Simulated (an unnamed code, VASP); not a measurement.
**Two plane-wave programs on LiH**

```
CELL_PARAMETERS angstrom
0.00000 1.99040 1.99040
1.99040 0.00000 1.99040
1.99040 1.99040 0.00000
ATOMIC_POSITIONS crystal
Li 0.00000 0.00000 0.00000
H 0.50000 0.50000 0.50000
```

Alike in both runs: functional PBEsol; k mesh 10 × 10 × 10; occupations gaussian, width 0.02 eV; no spin polarisation.

The unnamed code relaxed the structure, and its values are those at the end. VASP's run is a single point on that final structure, the one shown.

|  | VASP | unnamed code |
| --- | --- | --- |
| version | VASP 6.6.1 | unnamed code |
| potentials or method | VASP PAW PBE potentials, release 64 (Li_sv, H) | scalar-relativistic, plane waves, PAW |
| plane-wave cutoff (eV) | 750 | 420 |
| valence electrons in the cell | 4 | 4 |

```tsv
	VASP	unnamed code	unnamed code less VASP
gap on the k mesh at the Fermi level (eV)	2.73	2.73	-0.003
least direct gap on the mesh (eV)	2.73	2.73	-0.003
pressure (GPa)	-0.1	0.0	+0.09
```

VASP's potentials were made for PBE, not for PBEsol. The functional is the same, so the differences come from potentials, cutoffs and numerics.

Run times:

- unnamed code: 1.7 s of wall time on 1 thread of an AMD EPYC 9R45 (Zen 5), started by `dft run input.yaml --threads 1 --pin off --max-ram 2560MiB --backend cpu --events-out ev --progress --plain --runs-dir out`.

Each run was timed once on a shared host, so it is rough. The unnamed code's time covers its whole relaxation, of 5 steps. The unnamed code was a development build. These times show the scale of the cost.
